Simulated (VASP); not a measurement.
# Be (P6_3/mmc) in VASP: single point with PBEsol

Aim: the single point of Be with PBEsol.

Everything below comes from runs of VASP 6.6.1. Logs are shortened: lines on timing, memory, paths and dates and some standing lists are left out, and cuts for length are marked.

## 1. The cell of the first run

It takes space group P6_3/mmc (No. 194, hexagonal). Conventional cell: a = 2.260 Å, b = 2.260 Å, c = 3.544 Å, α = 90.00°, β = 90.00°, γ = 120.00°. Be (site symmetry -6m2) has 12 Be at 2.20 to 2.26 Å within 2.9 Å.

## 2. Single point, PBEsol

INCAR reads:

```
ALGO = Normal ; EDIFF = 1E-6
ENCUT = 600 ; GGA = PS
GGA_COMPAT = False ; ISIF = 2
ISMEAR = -1 ; LASPH = True
LCHARG = True ; LELF = True
LREAL = False ; LVHAR = True
LWAVE = False ; NBANDS = 9
NELM = 120 ; PREC = Accurate
SIGMA = 0.1
```

KPOINTS reads:

```
k-points
0
Gamma
  12 12 7
```

POSCAR reads:

```
Be
1.0
    2.2596473559      0.0000000000      0.0000000000
   -1.1298236780      1.9569120138      0.0000000000
    0.0000000000      0.0000000000      3.5439671131
Be
2
Direct
    0.3333333333      0.6666666667      0.2500000000
    0.6666666667      0.3333333333      0.7500000000
```

Potentials or basis: VASP PAW PBE potentials, release 64 (Be).

On the command line:

```
$ cat potpaw_PBE.64/Be/POTCAR > POTCAR
$ mpirun -np 1 vasp_std > vasp.out
```

OUTCAR:

```text
EDIFF = 1E-6
   ENCUT = 600
   GGA = PS
   ISIF = 2
   ISMEAR = -1
   LASPH = True
   LREAL = False
   NELM = 120
   PREC = Accurate

 ion  position               nearest neighbor table
   1  0.333  0.667  0.250-   2 2.20   2 2.20   2 2.20   2 2.20   2 2.20   2 2.20
   2  0.667  0.333  0.750-   1 2.20   1 2.20   1 2.20   1 2.20   1 2.20   1 2.20

  LATTYP: Found a hexagonal cell.
 ALAT       =     2.2596473559
 C/A-ratio  =     1.5683717656

  Lattice vectors:

 A1 = (   2.2596473559,   0.0000000000,   0.0000000000)
 A2 = (  -1.1298236780,   1.9569120138,   0.0000000000)
 A3 = (   0.0000000000,   0.0000000000,   3.5439671131)

Analysis of symmetry for initial positions (statically):
=====================================================================
 Subroutine PRICEL returns:
 Original cell was already a primitive cell.

 Routine SETGRP: Setting up the symmetry group for a
 hexagonal supercell.

 Subroutine GETGRP returns: Found 24 space group operations
 (whereof 12 operations were pure point group operations)
 out of a pool of 24 trial point group operations.

The static configuration has the point symmetry D_3d.
 The point group associated with its full space group is D_6h.

Analysis of symmetry for dynamics (positions and initial velocities):
=====================================================================
 Subroutine PRICEL returns:
 Original cell was already a primitive cell.

 Routine SETGRP: Setting up the symmetry group for a
 hexagonal supercell.

 Subroutine GETGRP returns: Found 24 space group operations
 (whereof 12 operations were pure point group operations)
 out of a pool of 24 trial point group operations.

The dynamic configuration has the point symmetry D_3d.
 The point group associated with its full space group is D_6h.

 Subroutine INISYM returns: Found 24 space group operations
 (whereof 12 operations are pure point group operations),
 and found     1 'primitive' translations

----------------------------------------------------------------------------------------

                                     Primitive cell

  volume of cell :      15.6712

  direct lattice vectors                    reciprocal lattice vectors
     2.259647356  0.000000000  0.000000000     0.442546930  0.255504589  0.000000000
    -1.129823678  1.956912014  0.000000000     0.000000000  0.511009178  0.000000000
     0.000000000  0.000000000  3.543967113     0.000000000  0.000000000  0.282169661

  length of vectors
     2.259647356  2.259647356  3.543967113     0.511009178  0.511009178  0.282169661

  position of ions in fractional coordinates (direct lattice)
     0.333333333  0.666666667  0.250000000
     0.666666667  0.333333333  0.750000000

  ion indices of the primitive-cell ions
   primitive index   ion index
                 1           1
                 2           2

----------------------------------------------------------------------------------------

 KPOINTS: k-points

Automatic generation of k-mesh.
 Grid dimensions read from file:
 generate k-points for:   12   12    7

 Generating k-lattice:

  Cartesian coordinates                     Fractional coordinates (reciprocal lattice)
     0.036878911  0.021292049  0.000000000     0.083333333  0.000000000  0.000000000
     0.000000000  0.042584098  0.000000000     0.000000000  0.083333333  0.000000000
     0.000000000  0.000000000  0.040309952     0.000000000  0.000000000  0.142857143

  Length of vectors
     0.042584098  0.042584098  0.040309952

  Shift w.r.t. Gamma in fractional coordinates (k-lattice)
     0.000000000  0.000000000  0.000000000

 Subroutine IBZKPT returns following result:
 ===========================================

 Found     76 irreducible k-points:

 Following reciprocal coordinates:
            Coordinates               Weight
  0.000000  0.000000  0.000000      1.000000
  0.083333 -0.000000  0.000000      6.000000
  0.166667 -0.000000  0.000000      6.000000
  0.250000 -0.000000  0.000000      6.000000
  0.333333  0.000000  0.000000      6.000000
  0.416667 -0.000000  0.000000      6.000000
[... 16 lines left out ...]
  0.250000 -0.000000  0.142857     12.000000
  0.333333  0.000000  0.142857     12.000000
 [... further k-points ...]
   k-points           NKPTS =     76   k-points in BZ     NKDIM =     76   number of bands    NBANDS=      9
   number of dos      NEDOS =    301   number of ions     NIONS =      2
   total plane-waves  NPLWV =   9072
   dimension x,y,z NGX =    18 NGY =   18 NGZ =   28
   dimension x,y,z NGXF=    36 NGYF=   36 NGZF=   56
   ions per type =               2
   NGX,Y,Z   is equivalent  to a cutoff of  13.24, 13.24, 13.13 a.u.
   NGXF,Y,Z  is equivalent  to a cutoff of  26.49, 26.49, 26.27 a.u.
 SYSTEM =  unknown system
   PREC   = accura    normal or accurate (medium, high low for compatibility)
   ISTART =      0    job   : 0-new  1-cont  2-samecut
   ICHARG =      2    charge: 1-file 2-atom 10-const
   ISPIN  =      1    spin polarized calculation?
   LNONCOLLINEAR =      F non collinear calculations
   LSORBIT =      F    spin-orbit coupling
   LASPH  =      T    aspherical Exc in radial PAW
   ENCUT  =  600.0 eV  44.10 Ry    6.64 a.u.   4.51  4.51  7.08*2*pi/ulx,y,z
   NELM   =    120;   NELMIN=  2; NELMDL= -5     # of ELM steps
   EDIFF  = 0.1E-05   stopping-criterion for ELM
   LREAL  =      F    real-space projection
   EDIFFG = 0.1E-04   stopping-criterion for IOM
   NSW    =      0    number of steps for IOM
   IBRION =     -1    ionic relax: 0-MD 1-quasi-New 2-CG
   NFREE  =      0    steps in history (QN), initial steepest desc. (CG)
   ISIF   =      2    stress and relaxation
   ISYM   =      2    0-nonsym 1-usesym 2-fastsym
   POTIM  = 0.5000    time-step for ionic-motion
   TEBEG  =    0.0;   TEEND  =   0.0 temperature during run
   PSTRESS=    0.0 pullay stress
   NELECT =       4.0000    total number of electrons
   NUPDOWN=      -1.0000    fix difference up-down
   EMIN   =  10.00;   EMAX   =-10.00  energy-range for DOS
   EFERMI =   0.00;   METHOD = LEGACY
   ISMEAR =    -1;   SIGMA  =   0.10  broadening in eV -4-tet -1-fermi 0-gaus
   EFERMI_NEDOS =   21; number of points for ismear=-14 and -15
   IALGO  =     38    algorithm
   IMIX   =      4    mixing-type and parameters
     AMIX     =   0.40;   BMIX     =  1.00
     AMIX_MAG =   1.60;   BMIX_MAG =  1.00
  volume/ion in A,a.u.               =       7.84        52.88
  Fermi-wavevector in a.u.,A,eV,Ry     =   1.038471  1.962425 14.672816  1.078422
  Thomas-Fermi vector in A             =   2.172957
   LORBIT       =      0    0 simple, 1 ext, 2 COOP (PROOUT), +10 PAW based schemes
   GGA     = PS    functional components
   LHFCALC =     F    Hartree Fock is set to
   AEXX    =    0.0000 exact exchange contribution
   IVDW    =     0    specifies the selected vdW correction
   LEPSILON=     F    determine dielectric tensor
   LRPA    =     F    only Hartree local field effects (RPA)
 non-spin polarized calculation
  energy-cutoff  :      600.00
  volume of cell :       15.67
 maximum number of plane-waves:       540
   NGX =  9   NGY =  9   NGZ = 15

 number of electron       4.0000000 magnetization

 Free energy of the ion-electron system (eV)
  ---------------------------------------------------
  ext. energy  EPLUGINS =         0.00000000
  ---------------------------------------------------
  free energy    TOTEN  =        -8.00723897 eV

  energy without entropy =       -8.00484691  energy(sigma->0) =       -8.00604294

 E-fermi :   7.4169     XC(G=0): -10.6374

 val. band max:        6.8139260616   @ k =   0.3333   0.0833   0.0000
 cond. band min:       7.5524979508   @ k =   0.2500   0.1667   0.0000
 fundamental gap:      0.7385718893
 Fermi energy:         7.4169445451

 k-point     1 :       0.0000    0.0000    0.0000
  band No.  band energies     occupation
      1      -4.3039      2.00000
      2       2.6345      2.00000
      3       8.3137      0.00026
      4      23.1136      0.00000
      5      23.1136      0.00000
      6      25.9992      0.00000
      7      25.9992      0.00000
      8      28.2578      0.00000
      9      34.2825      0.00000

 k-point     2 :       0.0833   -0.0000    0.0000
  band No.  band energies     occupation
      1      -4.1046      2.00000
      2       2.8972      2.00000
      3       8.3670      0.00015
      4      21.5560      0.00000
      5      22.0124      0.00000
      6      26.0117      0.00000
      7      26.5101      0.00000
      8      27.8416      0.00000
      9      31.7899      0.00000

 k-point     3 :       0.1667   -0.0000    0.0000
  band No.  band energies     occupation
      1      -3.5062      2.00000
      2       3.6833      2.00000
      3       8.4884      0.00004
      4      18.3564      0.00000
      5      20.2299      0.00000
      6      25.7090      0.00000
      7      26.2153      0.00000
      8      26.4883      0.00000
      9      28.5407      0.00000

 k-point     4 :       0.2500   -0.0000    0.0000
  band No.  band energies     occupation
      1      -2.5085      2.00000
      2       4.9858      2.00000
      3       8.4547      0.00006
      4      15.2449      0.00000
      5      18.6467      0.00000
      6      23.0903      0.00000
      7      23.7342      0.00000
      8      25.7504      0.00000
      9      27.0187      0.00000

 k-point     5 :       0.3333    0.0000    0.0000
  band No.  band energies     occupation
      1      -1.1198      2.00000
      2       6.7845      1.99642
      3       7.5605      0.38449
      4      13.4948      0.00000
      5      17.4583      0.00000
      6      19.3552      0.00000
      7      20.8489      0.00000
      8      24.9388      0.00000
      9      26.8578      0.00000

 k-point     6 :       0.4167   -0.0000    0.0000
  band No.  band energies     occupation
      1       0.6071      2.00000
      2       5.5533      2.00000
      3       8.9984      0.00000
      4      13.5147      0.00000
      5      15.8198      0.00000
      6      16.7291      0.00000
      7      18.4431      0.00000
      8      24.3756      0.00000
      9      26.8778      0.00000
[... 169 lines left out ...]
 k-point    21 :       0.0833   -0.0000    0.1429
  band No.  band energies     occupation
      1      -3.9263      2.00000
      2       1.9447      2.00000
      3       9.7343      0.00000
      4      21.7291      0.00000
      5      22.1982      0.00000
      6      25.7361      0.00000
      7      26.2808      0.00000
      8      26.8423      0.00000
      9      31.6851      0.00000

 k-point    22 :       0.1667   -0.0000    0.1429
  band No.  band energies     occupation
      1      -3.3274      2.00000
      2       2.6449      2.00000
      3       9.9266      0.00000
      4      18.5251      0.00000
      5      20.4353      0.00000
      6      24.7135      0.00000
      7      25.8063      0.00000
      8      25.9670      0.00000
      9      28.9614      0.00000

 k-point    23 :       0.2500   -0.0000    0.1429
  band No.  band energies     occupation
      1      -2.3300      2.00000
      2       3.7641      2.00000
      3       9.9900      0.00000
      4      15.4544      0.00000
      5      18.8612      0.00000
      6      21.3941      0.00000
      7      24.8756      0.00000
      8      25.0512      0.00000
      9      27.2392      0.00000

 k-point    24 :       0.3333    0.0000    0.1429
  band No.  band energies     occupation
      1      -0.9444      2.00000
      2       5.0859      2.00000
      3       9.1879      0.00000
      4      13.9272      0.00000
      5      17.6771      0.00000
      6      17.9846      0.00000
      7      22.4743      0.00000
      8      24.1548      0.00000
      9      26.7410      0.00000

 [... further k-points ...]

------------------------ aborting loop because EDIFF is reached ----------------------------------------

  FORCE on cell =-STRESS in cart. coord.  units (eV):
  Direction    XX          YY          ZZ          XY          YZ          ZX
  --------------------------------------------------------------------------------------
  -------------------------------------------------------------------------------------
  Total       -0.0235464     -0.0235464      0.1556357      0.0000000     -0.0000000      0.0000000
  in kB       -2.4073202     -2.4073202     15.9117539      0.0000000     -0.0000000      0.0000000
  external PRESSURE =       3.6990379 kB  Pullay stress =       0.0000000 kB

 VOLUME and BASIS-vectors are now :
 -----------------------------------------------------------------------------
  energy-cutoff  :      600.00
  volume of cell :       15.67
      direct lattice vectors                 reciprocal lattice vectors
     2.259647356  0.000000000  0.000000000     0.442546930  0.255504589  0.000000000
    -1.129823678  1.956912014  0.000000000     0.000000000  0.511009178  0.000000000
     0.000000000  0.000000000  3.543967113     0.000000000  0.000000000  0.282169661

 POSITION                                       TOTAL-FORCE (eV/Angst)
 -----------------------------------------------------------------------------------
     -0.00000      1.30461      0.88599         0.000000     -0.000000      0.000000
      1.12982      0.65230      2.65798        -0.000000      0.000000      0.000000
 -----------------------------------------------------------------------------------
    total drift:                                0.000000     -0.000000      0.000000

  FREE ENERGIE OF THE ION-ELECTRON SYSTEM (eV)
  ---------------------------------------------------
  free  energy   TOTEN  =        -8.0072389672 eV

  energy  without entropy=       -8.0048469076  energy(sigma->0) =       -8.00604294
```

It took 6.6 s on 1 thread of Intel Xeon (Emerald Rapids), shared host; peak memory 0.13 GiB.

What came out:

- Free energy: -8.0072 eV
- Pressure: 0.4 GPa
- Band gap on the k mesh: zero (bands 2 and 3 overlap by 1.90 eV)

Caveat: the PAW data sets were made with another functional, which shifts forces and pressure a little.

The gap in the log of VASP goes by the Fermi energy; the results here count the filled bands.